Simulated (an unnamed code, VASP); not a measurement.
WS2 in VASP and in the unnamed code

The input INCAR:

```
PREC = Accurate
ENCUT = 520
EDIFF = 1E-6
ISMEAR = 0
SIGMA = 0.05
LREAL = False
LASPH = True
NELM = 100
ALGO = Normal
ISIF = 2
LWAVE = False
LCHARG = False
LDIPOL = True
IDIPOL = 3
DIPOL = 0.5 0.5 0.391
GGA = PE
IVDW = 12
NBANDS = 35
```

File KPOINTS:

```
Automatic mesh
0
Gamma
  9 9 1
```

File POSCAR:

```
WS2
1.0
    3.1595457497      0.0000000000      0.0000000000
   -1.5797728749      2.7362468836      0.0000000000
    0.0000000000      0.0000000000     23.8042575719
S W
4 2
Direct
    0.3333333333      0.6666666667      0.1890418126
    0.3333333333      0.6666666667      0.3214605103
    0.3333333333      1.0000000000      0.4596710800
    0.3333333333      1.0000000000      0.5920897776
    0.6666666667      0.3333333333      0.2552511581
    0.6666666667      0.6666666667      0.5258804254
```

Input for the unnamed code:

```yaml
crystal:
  lattice:
    - [3.1595457497, 0.0, 0.0]
    - [-1.5797728749, 2.7362468836, 0.0]
    - [0.0, 0.0, 23.8042575719]
  atoms:
    - { symbol: S, position: [0.3333333333, 0.6666666667, 0.1890418126] }
    - { symbol: W, position: [0.6666666667, 0.3333333333, 0.2552511581] }
    - { symbol: S, position: [0.3333333333, 0.6666666667, 0.3214605103] }
    - { symbol: S, position: [0.3333333333, 1.0, 0.45967108] }
    - { symbol: W, position: [0.6666666667, 0.6666666667, 0.5258804254] }
    - { symbol: S, position: [0.3333333333, 1.0, 0.5920897776] }
basis:
  ecutwfc: 420
kpoints:
  mp_grid: { grid: [9, 9, 1] }
hamiltonian:
  xc: pbe
  pseudopotentials: { kind: paw, paw: { folder: soft_1 } }
  dispersion: d3bj
scf:
  occupations: { method: gaussian, width: 0.05 }
output:
  forces: true
  eigenvalues: true
efield:
  axis: 3
  dipole_correction: true
  ramp_width: 0.04
```

Alike in both runs: task single point; functional PBE; dispersion D3(BJ); k mesh 9 × 9 × 1; occupations gaussian, width 0.05 eV; no spin polarisation.

|  | VASP | unnamed code |
| --- | --- | --- |
| version | VASP 6.6.1 | unnamed code |
| potentials or method | VASP PAW PBE potentials, release 64 (S, W_sv) | scalar-relativistic, plane waves, PAW |
| plane-wave cutoff (eV) | 520 | 420 |
| valence electrons in the cell | 52 | 52 |

```tsv
	VASP	unnamed code	unnamed code less VASP
gap on the k mesh at the Fermi level (eV)	1.66	1.65	-0.010
least direct gap on the mesh (eV)	1.91	1.90	-0.003
rms of the force components (eV/Å)	0.023	0.023	+0.0004
```

Neither program's run includes spin-orbit coupling.

Time and hardware:

- unnamed code: 37 s of wall time on 1 thread of an Arm Neoverse V1, started by `dft run input.yaml --threads 1 --pin off --max-ram 3072MiB --backend cpu --events-out ev --progress --plain --runs-dir out`.

Each time is that of a single run on a host shared with other jobs, which can slow it. A time includes anything else that the run computed. The unnamed code was a development build. These times show the scale of the cost.
